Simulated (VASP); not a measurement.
# B3P3H10 in VASP: notebook

Runs on B3P3H10. Level: PBE. Tasks: single point.

Everything below comes from runs of VASP 6.6.1. Logs are shortened: lines on timing, memory, paths and dates and some standing lists are left out, and cuts for length are marked.

### Step 1. The cell of the first run

The cell holds a wire with vacuum, 16 atoms: a = 12.900 Å, b = 14.100 Å, c = 5.306 Å, α = 90.00°, β = 90.00°, γ = 90.00°.

### Step 2. Single point, PBE

The input, INCAR:

```
SYSTEM = B3P3H10
PREC = Accurate
ENCUT = 420
EDIFF = 1E-6
ISMEAR = 0
SIGMA = 0.05
LREAL = .FALSE.
LASPH = .TRUE.
NELM = 120
ALGO = Normal
ISIF = 2
LWAVE = .FALSE.
LCHARG = .FALSE.
GGA = PE
NBANDS = 31
GGA_COMPAT = .FALSE.
```

The input, KPOINTS:

```
Automatic mesh
0
G
  1 1 6
  0 0 0
```

The input, POSCAR:

```
B3P3H10
1.0
   12.9000000000      0.0000000000      0.0000000000
    0.0000000000     14.1000000000      0.0000000000
    0.0000000000      0.0000000000      5.3056159552
B P H
3 3 10
Direct
    0.5620105334      0.5090747076      0.5003791147
    0.5620105334      0.3780553612      0.0003791147
    0.4379894666      0.5745843807      0.0003791147
    0.5620105334      0.5090747076      0.8746208853
    0.5620105334      0.3780553612      0.3746208853
    0.4379894666      0.5745843807      0.3746208853
    0.6371490655      0.5487639379      0.4241881174
    0.4868720012      0.3383661309      0.9241881174
    0.6371490655      0.3383661309      0.9241881174
    0.3628509345      0.5348951504      0.9241881174
    0.4379894666      0.6539628414      0.9241881174
    0.6516716389      0.5564349656      0.9655378737
    0.4723494278      0.3306951032      0.4655378737
    0.6516716389      0.3306951032      0.4655378737
    0.3483283611      0.5272241227      0.4655378737
    0.4379894666      0.6693048968      0.4655378737
```

Potentials or basis: VASP PAW PBE potentials, release 64 (B, P, H).

Launch:

```bash
$ cat potpaw_PBE.64/B/POTCAR potpaw_PBE.64/P/POTCAR potpaw_PBE.64/H/POTCAR > POTCAR
$ mpirun -np 1 vasp_std > vasp.out
```

OUTCAR:

```text
SYSTEM = B3P3H10
   PREC = Accurate
   ENCUT = 420
   EDIFF = 1E-6
   ISMEAR = 0
   LREAL = .FALSE.
   LASPH = .TRUE.
   NELM = 120
   ISIF = 2
   GGA = PE

 ion  position               nearest neighbor table
   1  0.562  0.509  0.500-   7 1.19   6 1.96   5 1.96   4 1.99
   2  0.562  0.378  0.000-   9 1.19   8 1.19   4 1.96   5 1.99
   3  0.438  0.575  0.000-  10 1.19  11 1.19   4 1.96   6 1.99
   4  0.562  0.509  0.875-  12 1.42   3 1.96   2 1.96   1 1.99
   5  0.562  0.378  0.375-  14 1.42  13 1.42   1 1.96   2 1.99
   6  0.438  0.575  0.375-  15 1.42  16 1.42   1 1.96   3 1.99
   7  0.637  0.549  0.424-   1 1.19
   8  0.487  0.338  0.924-   2 1.19
   9  0.637  0.338  0.924-   2 1.19
  10  0.363  0.535  0.924-   3 1.19
  11  0.438  0.654  0.924-   3 1.19
  12  0.652  0.556  0.966-   4 1.42
  13  0.472  0.331  0.466-   5 1.42
  14  0.652  0.331  0.466-   5 1.42
  15  0.348  0.527  0.466-   6 1.42
  16  0.438  0.669  0.466-   6 1.42

  LATTYP: Found a simple orthorhombic cell.
 ALAT       =     5.3056159552
 B/A-ratio  =     2.4313859331
 C/A-ratio  =     2.6575613688

  Lattice vectors:

 A1 = (   0.0000000000,   0.0000000000,   5.3056159552)
 A2 = (  12.9000000000,   0.0000000000,   0.0000000000)
 A3 = (   0.0000000000,  14.1000000000,   0.0000000000)

Analysis of symmetry for initial positions (statically):
=====================================================================
 Subroutine PRICEL returns:
 Original cell was already a primitive cell.

 Routine SETGRP: Setting up the symmetry group for a
 simple orthorhombic supercell.

 Subroutine GETGRP returns: Found  1 space group operations
 (whereof  1 operations were pure point group operations)
 out of a pool of  8 trial point group operations.

The static configuration has the point symmetry C_1 .

Analysis of symmetry for dynamics (positions and initial velocities):
=====================================================================
 Subroutine PRICEL returns:
 Original cell was already a primitive cell.

 Routine SETGRP: Setting up the symmetry group for a
 simple orthorhombic supercell.

 Subroutine GETGRP returns: Found  1 space group operations
 (whereof  1 operations were pure point group operations)
 out of a pool of  8 trial point group operations.

The dynamic configuration has the point symmetry C_1 .

 Subroutine INISYM returns: Found  1 space group operations
 (whereof  1 operations are pure point group operations),
 and found     1 'primitive' translations

----------------------------------------------------------------------------------------

                                     Primitive cell

  volume of cell :     965.0385

  direct lattice vectors                    reciprocal lattice vectors
    12.900000000  0.000000000  0.000000000     0.077519380  0.000000000  0.000000000
     0.000000000 14.100000000  0.000000000     0.000000000  0.070921986  0.000000000
     0.000000000  0.000000000  5.305615955     0.000000000  0.000000000  0.188479530

  length of vectors
    12.900000000 14.100000000  5.305615955     0.077519380  0.070921986  0.188479530

  position of ions in fractional coordinates (direct lattice)
     0.562010533  0.509074708  0.500379115
     0.562010533  0.378055361  0.000379115
     0.437989467  0.574584381  0.000379115
     0.562010533  0.509074708  0.874620885
     0.562010533  0.378055361  0.374620885
     0.437989467  0.574584381  0.374620885
[... 8 lines left out ...]
     0.348328361  0.527224123  0.465537874
     0.437989467  0.669304897  0.465537874

  ion indices of the primitive-cell ions
   primitive index   ion index
                 1           1
                 2           2
                 3           3
                 4           4
                 5           5
                 6           6
[... 8 lines left out ...]
                15          15
                16          16

----------------------------------------------------------------------------------------

 KPOINTS: Automatic mesh

Automatic generation of k-mesh.
 Grid dimensions read from file:
 generate k-points for:    1    1    6

 Generating k-lattice:

  Cartesian coordinates                     Fractional coordinates (reciprocal lattice)
     0.077519380  0.000000000  0.000000000     1.000000000  0.000000000  0.000000000
     0.000000000  0.070921986  0.000000000     0.000000000  1.000000000  0.000000000
     0.000000000  0.000000000  0.031413255     0.000000000  0.000000000  0.166666667

  Length of vectors
     0.077519380  0.070921986  0.031413255

  Shift w.r.t. Gamma in fractional coordinates (k-lattice)
     0.000000000  0.000000000  0.000000000

 Subroutine IBZKPT returns following result:
 ===========================================

 Found      4 irreducible k-points:

 Following reciprocal coordinates:
            Coordinates               Weight
  0.000000  0.000000  0.000000      1.000000
  0.000000  0.000000  0.166667      2.000000
  0.000000  0.000000  0.333333      2.000000
  0.000000  0.000000  0.500000      1.000000
   k-points           NKPTS =      4   k-points in BZ     NKDIM =      4   number of bands    NBANDS=     31
   number of dos      NEDOS =    301   number of ions     NIONS =     16
   total plane-waves  NPLWV = 311040
   dimension x,y,z NGX =    90 NGY =   96 NGZ =   36
   dimension x,y,z NGXF=   180 NGYF=  192 NGZF=   72
   ions per type =               3   3  10
   NGX,Y,Z   is equivalent  to a cutoff of  11.60, 11.32, 11.28 a.u.
   NGXF,Y,Z  is equivalent  to a cutoff of  23.20, 22.64, 22.56 a.u.
 SYSTEM =  B3P3H10
   PREC   = accura    normal or accurate (medium, high low for compatibility)
   ISTART =      0    job   : 0-new  1-cont  2-samecut
   ICHARG =      2    charge: 1-file 2-atom 10-const
   ISPIN  =      1    spin polarized calculation?
   LNONCOLLINEAR =      F non collinear calculations
   LSORBIT =      F    spin-orbit coupling
   LASPH  =      T    aspherical Exc in radial PAW
   ENCUT  =  420.0 eV  30.87 Ry    5.56 a.u.  21.56 23.56  8.87*2*pi/ulx,y,z
   NELM   =    120;   NELMIN=  2; NELMDL= -5     # of ELM steps
   EDIFF  = 0.1E-05   stopping-criterion for ELM
   LREAL  =      F    real-space projection
   EDIFFG = 0.1E-04   stopping-criterion for IOM
   NSW    =      0    number of steps for IOM
   IBRION =     -1    ionic relax: 0-MD 1-quasi-New 2-CG
   NFREE  =      0    steps in history (QN), initial steepest desc. (CG)
   ISIF   =      2    stress and relaxation
   ISYM   =      2    0-nonsym 1-usesym 2-fastsym
   POTIM  = 0.5000    time-step for ionic-motion
   TEBEG  =    0.0;   TEEND  =   0.0 temperature during run
   PSTRESS=    0.0 pullay stress
   NELECT =      34.0000    total number of electrons
   NUPDOWN=      -1.0000    fix difference up-down
   EMIN   =  10.00;   EMAX   =-10.00  energy-range for DOS
   EFERMI =   0.00;   METHOD = LEGACY
   ISMEAR =     0;   SIGMA  =   0.05  broadening in eV -4-tet -1-fermi 0-gaus
   EFERMI_NEDOS =   21; number of points for ismear=-14 and -15
   IALGO  =     38    algorithm
   IMIX   =      4    mixing-type and parameters
     AMIX     =   0.40;   BMIX     =  1.00
     AMIX_MAG =   1.60;   BMIX_MAG =  1.00
  volume/ion in A,a.u.               =      60.31       407.03
  Fermi-wavevector in a.u.,A,eV,Ry     =   0.536685  1.014188  3.918899  0.288031
  Thomas-Fermi vector in A             =   1.562117
   LORBIT       =      0    0 simple, 1 ext, 2 COOP (PROOUT), +10 PAW based schemes
   GGA     = PE    functional components
   LHFCALC =     F    Hartree Fock is set to
   AEXX    =    0.0000 exact exchange contribution
   IVDW    =     0    specifies the selected vdW correction
   LEPSILON=     F    determine dielectric tensor
   LRPA    =     F    only Hartree local field effects (RPA)
 non-spin polarized calculation
 Gauss-broadening in eV      SIGMA  =   0.05
  energy-cutoff  :      420.00
  volume of cell :      965.04
 maximum number of plane-waves:     18902
 NGX is ok and might be reduce to    90
   NGX = 43   NGY = 47   NGZ = 17

 number of electron      33.9999995 magnetization

 Free energy of the ion-electron system (eV)
  ---------------------------------------------------
  ext. energy  EPLUGINS =         0.00000000
  ---------------------------------------------------
  free energy    TOTEN  =       -72.13721198 eV

  energy without entropy =      -72.13721198  energy(sigma->0) =      -72.13721198

 E-fermi :  -4.6166     XC(G=0):  -1.9784

 val. band max:       -4.8965390699   @ k =   0.0000   0.0000   0.0000
 cond. band min:      -0.4937765913   @ k =   0.0000   0.0000   0.0000
 fundamental gap:      4.4027624787
 Fermi energy:        -4.6165860284

 k-point     1 :       0.0000    0.0000    0.0000
  band No.  band energies     occupation
      1     -16.6997      2.00000
      2     -15.4869      2.00000
      3     -14.3588      2.00000
      4     -11.4050      2.00000
      5     -10.6431      2.00000
      6     -10.1252      2.00000
[... 21 lines left out ...]
     28       1.8744      0.00000
     29       2.0406      0.00000

 k-point     2 :       0.0000    0.0000    0.1667
  band No.  band energies     occupation
      1     -16.6125      2.00000
      2     -15.4560      2.00000
      3     -14.5446      2.00000
      4     -11.4728      2.00000
      5     -10.8884      2.00000
      6     -10.1324      2.00000
[... 21 lines left out ...]
     28       1.9365      0.00000
     29       2.0231      0.00000

 k-point     3 :       0.0000    0.0000    0.3333
  band No.  band energies     occupation
      1     -16.3843      2.00000
      2     -15.3907      2.00000
      3     -14.9635      2.00000
      4     -11.4238      2.00000
      5     -11.2902      2.00000
      6     -10.4136      2.00000
[... 21 lines left out ...]
     28       1.9625      0.00000
     29       2.0433      0.00000

 k-point     4 :       0.0000    0.0000    0.5000
  band No.  band energies     occupation
      1     -16.2106      2.00000
      2     -15.3560      2.00000
      3     -15.2281      2.00000
      4     -11.4645      2.00000
      5     -11.2898      2.00000
      6     -10.6827      2.00000
[... 21 lines left out ...]
     28       1.9317      0.00000
     29       2.0235      0.00000
 [bands above 29 left out]

------------------------ aborting loop because EDIFF is reached ----------------------------------------

  FORCE on cell =-STRESS in cart. coord.  units (eV):
  Direction    XX          YY          ZZ          XY          YZ          ZX
  --------------------------------------------------------------------------------------
  -------------------------------------------------------------------------------------
  Total       -0.8732858     -0.9374299      0.4232953      0.0564323      0.1190307      0.2058950
  in kB       -1.4498476     -1.5563410      0.7027638      0.0936901      0.1976173      0.3418313
  external PRESSURE =      -0.7678083 kB  Pullay stress =       0.0000000 kB

 VOLUME and BASIS-vectors are now :
 -----------------------------------------------------------------------------
  energy-cutoff  :      420.00
  volume of cell :      965.04
      direct lattice vectors                 reciprocal lattice vectors
    12.900000000  0.000000000  0.000000000     0.077519380  0.000000000  0.000000000
     0.000000000 14.100000000  0.000000000     0.000000000  0.070921986  0.000000000
     0.000000000  0.000000000  5.305615955     0.000000000  0.000000000  0.188479530

 POSITION                                       TOTAL-FORCE (eV/Angst)
 -----------------------------------------------------------------------------------
      7.24994      7.17795      2.65482        -0.488219     -0.282022      1.050520
      7.24994      5.33058      0.00201         0.345303      0.346894      0.428455
      5.65006      8.10164      0.00201         0.472945      0.125742      0.428437
      7.24994      7.17795      4.64040        -0.740634     -0.427466      0.212297
      7.24994      5.33058      1.98759        -0.039246      0.832436     -1.170667
      5.65006      8.10164      1.98759         0.701047     -0.449458     -1.170667
[... 8 lines left out ...]
      4.49344      7.43386      2.46997         0.055749      0.427618      0.168701
      5.65006      9.43720      2.46997        -0.269085     -0.305478      0.193594
 -----------------------------------------------------------------------------------
    total drift:                                0.000242      0.000095      0.000067

  FREE ENERGIE OF THE ION-ELECTRON SYSTEM (eV)
  ---------------------------------------------------
  free  energy   TOTEN  =       -72.1372119846 eV

  energy  without entropy=      -72.1372119846  energy(sigma->0) =      -72.13721198
```

Wall time 4.2 min (1 thread of Intel Xeon Platinum 8259CL at 2.50GHz (Skylake/Cascade Lake), shared host); peak memory 0.68 GiB.

Results:

```
Free energy            : -72.1372 eV
Largest force          : 1.437 eV/Å
Band gap on the k mesh : 4.40 eV, direct
```

Forces in eV/Å, atoms in the order of the input:
```
B   -0.488 -0.282  1.051
B    0.345  0.347  0.428
B    0.473  0.126  0.428
P   -0.741 -0.427  0.212
P   -0.039  0.832 -1.171
P    0.701 -0.449 -1.171
H    0.283  0.163 -0.255
H   -0.541 -0.068 -0.066
H    0.526 -0.275  0.029
H   -0.330 -0.434 -0.066
H    0.025  0.593  0.029
H   -0.001  0.000 -0.175
H    0.398 -0.166  0.169
H   -0.399 -0.081  0.194
H    0.056  0.428  0.169
H   -0.269 -0.305  0.194
```

### Step 3. Single point, PBE

This run uses another cell than the first one, of 62.40 Å³/atom, 1.035 times its volume.

The input, INCAR:

```
PREC = Accurate
ENCUT = 420
EDIFF = 1E-6
ISMEAR = 0
SIGMA = 0.05
LREAL = F
LASPH = T
NELM = 120
ALGO = Normal
ISIF = 2
LWAVE = F
LCHARG = T
GGA = PE
LELF = T
LVHAR = T
NBANDS = 31
GGA_COMPAT = F
```

The input, KPOINTS:

```
regular mesh
0
Gamma
  1 1 6
```

The input, POSCAR:

```
B3P3H10
1.0
   12.9000000000      0.0000000000      0.0000000000
    0.0000000000     14.1000000000      0.0000000000
    0.0000000000      0.0000000000      5.4893942817
B P H
3 3 10
Direct
    0.5554401140      0.5056045162      0.5120934801
    0.5613154433      0.3754553112      0.0028941256
    0.4350235273      0.5751594011      0.0029018495
    0.5516523756      0.5036181706      0.8707013556
    0.5656824863      0.3815493781      0.3588051381
    0.4432157891      0.5758573032      0.3587860532
    0.6330366008      0.5465313825      0.4448412718
    0.4820127963      0.3345439777      0.9478830928
    0.6386241249      0.3351536419      0.9327606367
    0.3567446742      0.5325166235      0.9483985473
    0.4352110140      0.6565148382      0.9323556748
    0.6439959301      0.5525035772      0.9353175144
    0.4920091915      0.3187368472      0.4621220257
    0.6574287606      0.3396673461      0.4508590039
    0.3469165873      0.5491667492      0.4625892049
    0.4497327182      0.6695582181      0.4503209811
```

Potentials or basis: VASP PAW PBE potentials, release 64 (B, P, H).

Launch:

```bash
$ cat potpaw_PBE.64/B/POTCAR potpaw_PBE.64/P/POTCAR potpaw_PBE.64/H/POTCAR > POTCAR
$ mpirun -np 1 vasp_std > vasp.out
```

It took 3.6 min on 1 thread of Intel Xeon Platinum 8259CL at 2.50GHz (Skylake/Cascade Lake), shared host; peak memory 0.72 GiB.

It converged, with:

* Free energy: -72.5128 eV
* Largest force: 0.049 eV/Å
* Band gap on the k mesh: 4.76 eV, direct

Forces on the atoms (eV/Å):
```
B   -0.014 -0.008 -0.002
B    0.006  0.022  0.003
B    0.021 -0.006  0.003
P    0.013  0.008  0.013
P    0.002 -0.036  0.030
P   -0.032  0.021  0.031
H    0.015  0.008 -0.005
H   -0.014 -0.001 -0.001
H    0.006 -0.002  0.002
H   -0.006 -0.012 -0.001
H    0.001  0.004  0.003
H   -0.020 -0.011 -0.012
H    0.020  0.021 -0.016
H   -0.025  0.015 -0.015
H    0.030  0.007 -0.017
H    0.000 -0.031 -0.016
```

Levels at points of the mesh, in eV from the valence-band top:
```csv
k point,band 15,band 16,band 17,band 18,band 19,band 20
"(0.00, 0.00, 0.00)",-0.58,-0.46,0.00,4.76,5.28,5.45
"(0.00, 0.00, 0.50)",-0.98,-0.85,-0.76,5.17,5.52,5.53
```
